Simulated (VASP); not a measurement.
Ga2SbP, 4 atoms in the cell. Symmetry: P3m1, No. 156, trigonal system. The conventional cell has a = 3.892 Å, b = 3.892 Å, c = 6.515 Å, α = 90.00°, β = 90.00°, γ = 120.00°. Within 3.0 Å of Ga (site symmetry 3m) lie 1 P at 2.27 Å and 3 Sb at 2.48 Å. Within 3.1 Å of Ga (site symmetry 3m) lie 3 P at 2.34 Å and 1 Sb at 2.54 Å. Within 3.3 Å of Sb (site symmetry 3m) lie 4 Ga at 2.48 to 2.54 Å. Within 3.0 Å of P (site symmetry 3m) lie 4 Ga at 2.27 to 2.34 Å. 

```yaml
Program: VASP 6.6.1
Task: single point
Functional: PBEsol
Potentials_or_basis: VASP PAW PBE potentials, release 64 (Ga_d, Sb, P)
Cutoff: 500 eV
k_mesh: 12 × 12 × 8
Occupations: fermi-dirac, width 0.15 eV
Spin: no spin polarisation
Dipole_correction: no
Further_INCAR_settings: ALGO = Normal; EDIFF = 1e-06; NBANDS = 26
```

Potentials or basis: VASP PAW PBE potentials, release 64 (Ga_d, Sb, P).

The run is started by

```sh
$ cat potpaw_PBE.64/Ga_d/POTCAR potpaw_PBE.64/Sb/POTCAR potpaw_PBE.64/P/POTCAR > POTCAR
$ mpirun -np 1 vasp_std > vasp.out
```

Hardware: 1 thread of Oxide Virtual Turin-like Processor (shared host).

Q: Estimate the wall time of this run.

A: It took 4.9 min on 1 thread of Oxide Virtual Turin-like Processor (shared host), peak memory 0.35 GiB. Counts: scf iterations 14, k points 131.
